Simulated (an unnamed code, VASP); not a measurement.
## One calculation of C, two programs

```
CELL_PARAMETERS angstrom
7.41000 0.00000 0.00000
-3.70500 6.41725 0.00000
0.00000 0.00000 6.79000
ATOMIC_POSITIONS crystal
C 0.00000 0.33333 0.00000
C 0.00000 0.66667 0.00000
C 0.33333 0.00000 0.00000
C 0.33333 0.33333 0.00000
C 0.33333 0.66667 0.00000
C 0.66667 0.00000 0.00000
C 0.66667 0.33333 0.00000
C 0.66667 0.66667 0.00000
C 0.00000 0.00000 0.50000
C 0.00000 0.33333 0.50000
C 0.00000 0.66667 0.50000
C 0.33333 0.00000 0.50000
C 0.33333 0.33333 0.50000
C 0.33333 0.66667 0.50000
C 0.66667 0.00000 0.50000
C 0.66667 0.33333 0.50000
C 0.66667 0.66667 0.50000
C 0.11111 0.22222 0.00500
C 0.11111 0.55556 0.00500
C 0.11111 0.88889 0.00500
C 0.44444 0.22222 0.00500
C 0.44444 0.55556 0.00500
C 0.44444 0.88889 0.00500
C 0.77778 0.22222 0.00500
C 0.77778 0.55556 0.00500
C 0.77778 0.88889 0.00500
C 0.22222 0.11111 0.50500
C 0.22222 0.44444 0.50500
C 0.22222 0.77778 0.50500
C 0.55556 0.11111 0.50500
C 0.55556 0.44444 0.50500
C 0.55556 0.77778 0.50500
C 0.88889 0.11111 0.50500
C 0.88889 0.44444 0.50500
C 0.88889 0.77778 0.50500
```

Change from the starting cell: C vacancy, charge +0, host positions.

Alike in both runs: task electric field gradients; functional PBE; k mesh 3 × 3 × 3; occupations fermi-dirac, width 0.01 eV; collinear spin.

|  | VASP | unnamed code |
| --- | --- | --- |
| version | VASP 6.6.1 | unnamed code |
| potentials or method | VASP PAW PBE potentials, release 64 (C) | plane-wave PAW, scalar-relativistic |
| plane-wave cutoff (eV) | 520 | 420 |
| valence electrons in the cell | 140 | 140 |

|  | VASP | unnamed code | unnamed code less VASP |
| --- | --- | --- | --- |
| pressure (GPa) | -2.3 | -2.2 | +0.08 |
| traceless stress, the component that is largest in VASP (GPa) | 4.95 | 4.92 | -0.029 |
| rms of the force components (eV/Å) | 0.654 | 0.613 | -0.0404 |
| net moment per atom (μB) | 0.01 | 0.04 | +0.029 |
| size of the moment on the site where the two differ most (μB) | 0.05 | 0.15 | +0.097 |
| size of Vzz on the site where it differs most (V/Å²) | 40.7 | 25.7 | -14.95 |

Site moments also hang on the region over which each program counts them. Atom by atom the forces differ by 0.087 eV/Å (rms over components). One of these differences is far larger than is usual between the two programs; its cause wasn't traced. The functional is the same, so the differences come from potentials, cutoffs and numerics.

Run times:

- unnamed code: 67 s of wall time on 1 thread of an Intel Xeon Platinum 8488C (Sapphire Rapids), started by `dft run input.yaml --threads 1 --pin off --max-ram 3072MiB --backend cpu --events-out ev --progress --plain --runs-dir out`.

Each time is that of a single run on a host shared with other jobs, which can slow it. A run may also have computed things that aren't shown. The unnamed code was a development build.
